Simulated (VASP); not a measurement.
# BaTiO3 (Pm-3m) in VASP: single point with PBE

Aim: the single point of BaTiO3 with PBE.

Everything below comes from runs of VASP 6.6.1. Logs are shortened: lines on timing, memory, paths and dates and some standing lists are left out, and cuts for length are marked.

## Step 1: The cell of the first run

It takes space group Pm-3m (No. 221, cubic). The conventional cell has a = 4.007 Å, b = 4.007 Å, c = 4.007 Å, α = 90.00°, β = 90.00°, γ = 90.00°. Ba (site symmetry m-3m) has 12 O at 2.83 Å and 8 Ti at 3.47 Å within 3.7 Å. Ti (site symmetry m-3m) has 6 O at 2.00 Å within 2.7 Å. Within 2.7 Å of O (site symmetry 4/mmm) lie 2 Ti at 2.00 Å.

## Step 2: Single point, PBE

INCAR reads:

```
SYSTEM = BaTiO3
  PREC = Accurate
  ENCUT = 600
  EDIFF = 1E-6
  ISMEAR = -1
  SIGMA = 0.05
  LREAL = .False.
  LASPH = .True.
  NELM = 120
  ALGO = Normal
  ISIF = 2
  LWAVE = .False.
  LCHARG = .False.
  GGA = PE
  NBANDS = 28
  GGA_COMPAT = .False.
```

KPOINTS reads:

```
regular mesh
0
Gamma
  9 9 9
  0 0 0
```

POSCAR reads:

```
BaTiO3
1.0
    4.0073000000      0.0000000000      0.0000000000
    0.0000000000      4.0073000000      0.0000000000
    0.0000000000      0.0000000000      4.0073000000
Ba Ti O
1 1 3
Direct
    0.5000000000      0.5000000000      0.5000000000
    0.0000000000      0.0000000000      0.0000000000
    0.5000000000      0.0000000000      0.0000000000
    0.0000000000      0.5000000000      0.0000000000
    0.0000000000      0.0000000000      0.5000000000
```

Potentials or basis: VASP PAW PBE potentials, release 64 (Ba_sv, Ti_sv, O).

Run with:

```
$ cat potpaw_PBE.64/Ba_sv/POTCAR potpaw_PBE.64/Ti_sv/POTCAR potpaw_PBE.64/O/POTCAR > POTCAR
$ mpirun -np 1 vasp_std > vasp.out
```

OUTCAR:

```text
SYSTEM = BaTiO3
   PREC = Accurate
   ENCUT = 600
   EDIFF = 1E-6
   ISMEAR = -1
   LREAL = .False.
   LASPH = .True.
   NELM = 120
   ISIF = 2
   GGA = PE

 ion  position               nearest neighbor table
   1  0.500  0.500  0.500-   3 2.83   4 2.83   5 2.83   3 2.83   4 2.83   3 2.83   5 2.83   3 2.83
                             4 2.83   5 2.83   4 2.83   5 2.83   2 3.47   2 3.47   2 3.47   2 3.47
   2  0.000  0.000  0.000-   3 2.00   4 2.00   5 2.00   5 2.00   4 2.00   3 2.00   1 3.47   1 3.47
                             1 3.47   1 3.47   1 3.47   1 3.47   1 3.47   1 3.47
   3  0.500  0.000  0.000-   2 2.00   2 2.00   1 2.83   1 2.83   1 2.83   1 2.83
   4  0.000  0.500  0.000-   2 2.00   2 2.00   1 2.83   1 2.83   1 2.83   1 2.83
   5  0.000  0.000  0.500-   2 2.00   2 2.00   1 2.83   1 2.83   1 2.83   1 2.83

  LATTYP: Found a simple cubic cell.
 ALAT       =     4.0073000000

  Lattice vectors:

 A1 = (   4.0073000000,   0.0000000000,   0.0000000000)
 A2 = (   0.0000000000,   4.0073000000,   0.0000000000)
 A3 = (   0.0000000000,   0.0000000000,   4.0073000000)

Analysis of symmetry for initial positions (statically):
=====================================================================
 Subroutine PRICEL returns:
 Original cell was already a primitive cell.

 Routine SETGRP: Setting up the symmetry group for a
 simple cubic supercell.

 Subroutine GETGRP returns: Found 48 space group operations
 (whereof 48 operations were pure point group operations)
 out of a pool of 48 trial point group operations.

The static configuration has the point symmetry O_h .

Analysis of symmetry for dynamics (positions and initial velocities):
=====================================================================
 Subroutine PRICEL returns:
 Original cell was already a primitive cell.

 Routine SETGRP: Setting up the symmetry group for a
 simple cubic supercell.

 Subroutine GETGRP returns: Found 48 space group operations
 (whereof 48 operations were pure point group operations)
 out of a pool of 48 trial point group operations.

The dynamic configuration has the point symmetry O_h .

 Subroutine INISYM returns: Found 48 space group operations
 (whereof 48 operations are pure point group operations),
 and found     1 'primitive' translations

----------------------------------------------------------------------------------------

                                     Primitive cell

  volume of cell :      64.3510
[... 95 lines left out ...]
   EDIFF  = 0.1E-05   stopping-criterion for ELM
   LREAL  =      F    real-space projection
   EDIFFG = 0.1E-04   stopping-criterion for IOM
   NSW    =      0    number of steps for IOM
   IBRION =     -1    ionic relax: 0-MD 1-quasi-New 2-CG
   NFREE  =      0    steps in history (QN), initial steepest desc. (CG)
   ISIF   =      2    stress and relaxation
   ISYM   =      2    0-nonsym 1-usesym 2-fastsym
   POTIM  = 0.5000    time-step for ionic-motion
   TEBEG  =    0.0;   TEEND  =   0.0 temperature during run
   PSTRESS=    0.0 pullay stress
   NELECT =      40.0000    total number of electrons
   NUPDOWN=      -1.0000    fix difference up-down
   EMIN   =  10.00;   EMAX   =-10.00  energy-range for DOS
   EFERMI =   0.00;   METHOD = LEGACY
   ISMEAR =    -1;   SIGMA  =   0.05  broadening in eV -4-tet -1-fermi 0-gaus
   EFERMI_NEDOS =   21; number of points for ismear=-14 and -15
   IALGO  =     38    algorithm
   IMIX   =      4    mixing-type and parameters
     AMIX     =   0.40;   BMIX     =  1.00
     AMIX_MAG =   1.60;   BMIX_MAG =  1.00
  volume/ion in A,a.u.               =      12.87        86.85
  Fermi-wavevector in a.u.,A,eV,Ry     =   1.397150  2.640230 26.558947  1.952028
  Thomas-Fermi vector in A             =   2.520434
   LORBIT       =      0    0 simple, 1 ext, 2 COOP (PROOUT), +10 PAW based schemes
   GGA     = PE    functional components
   LHFCALC =     F    Hartree Fock is set to
   AEXX    =    0.0000 exact exchange contribution
   IVDW    =     0    specifies the selected vdW correction
   LEPSILON=     F    determine dielectric tensor
   LRPA    =     F    only Hartree local field effects (RPA)
 non-spin polarized calculation
  energy-cutoff  :      600.00
  volume of cell :       64.35
 maximum number of plane-waves:      2197
   NGX = 17   NGY = 17   NGZ = 17

 number of electron      39.9999999 magnetization

 Free energy of the ion-electron system (eV)
  ---------------------------------------------------
  ext. energy  EPLUGINS =         0.00000000
  ---------------------------------------------------
  free energy    TOTEN  =       -39.97881818 eV

  energy without entropy =      -39.97881818  energy(sigma->0) =      -39.97881818

 E-fermi :   4.6918     XC(G=0): -11.2409

 val. band max:        3.7679824042   @ k =   0.4444   0.4444   0.4444
 cond. band min:       5.5432482212   @ k =   0.0000   0.0000   0.0000
 fundamental gap:      1.7752658170
 Fermi energy:         4.6918306346

 k-point     1 :       0.0000    0.0000    0.0000
  band No.  band energies     occupation
      1     -52.8480      2.00000
      2     -29.0573      2.00000
      3     -29.0573      2.00000
      4     -29.0573      2.00000
      5     -21.0156      2.00000
      6     -13.0805      2.00000
[... 733 lines left out ...]
     27      11.9985      0.00000
     28      12.6605      0.00000

 [... further k-points ...]

------------------------ aborting loop because EDIFF is reached ----------------------------------------

  FORCE on cell =-STRESS in cart. coord.  units (eV):
  Direction    XX          YY          ZZ          XY          YZ          ZX
  --------------------------------------------------------------------------------------
  -------------------------------------------------------------------------------------
  Total        1.2407761      1.2407761      1.2407761     -0.0000000      0.0000000     -0.0000000
  in kB       30.8921703     30.8921703     30.8921703     -0.0000000      0.0000000     -0.0000000
  external PRESSURE =      30.8921703 kB  Pullay stress =       0.0000000 kB

 VOLUME and BASIS-vectors are now :
 -----------------------------------------------------------------------------
  energy-cutoff  :      600.00
  volume of cell :       64.35
      direct lattice vectors                 reciprocal lattice vectors
     4.007300000  0.000000000  0.000000000     0.249544581  0.000000000  0.000000000
     0.000000000  4.007300000  0.000000000     0.000000000  0.249544581  0.000000000
     0.000000000  0.000000000  4.007300000     0.000000000  0.000000000  0.249544581

 POSITION                                       TOTAL-FORCE (eV/Angst)
 -----------------------------------------------------------------------------------
      2.00365      2.00365      2.00365         0.000000      0.000000      0.000000
      0.00000      0.00000      0.00000         0.000000      0.000000      0.000000
      2.00365      0.00000      0.00000         0.000000      0.000000      0.000000
      0.00000      2.00365      0.00000         0.000000      0.000000      0.000000
      0.00000      0.00000      2.00365         0.000000      0.000000      0.000000
 -----------------------------------------------------------------------------------
    total drift:                                0.000000      0.000000     -0.000000

  FREE ENERGIE OF THE ION-ELECTRON SYSTEM (eV)
  ---------------------------------------------------
  free  energy   TOTEN  =       -39.9788181786 eV

  energy  without entropy=      -39.9788181764  energy(sigma->0) =      -39.97881818
```

It took 53 s on 1 thread of Intel Xeon (Emerald Rapids), shared host; peak memory 0.23 GiB.

What came out:

```
Free energy            : -39.9788 eV
Pressure               : 3.1 GPa
Band gap on the k mesh : 1.78 eV (least direct gap 1.89 eV)
```

Levels at points of the mesh, in eV from the valence-band top:
```
           k point  band 16  band 17  band 18  band 19  band 20  band 21  band 22  band 23  band 24  band 25
(0.00, 0.00, 0.00)    -1.05    -1.05    -0.11    -0.11    -0.11     1.78     1.78     1.78     3.91     3.91
```

Caveat: the cell stands under pressure; spin-orbit coupling is left out, which moves the levels of the heavy elements; an odd mesh through Γ misses points on the zone boundary, where band edges can lie. Expect the measured gap to be larger: semilocal functionals such as PBE lack the derivative discontinuity.
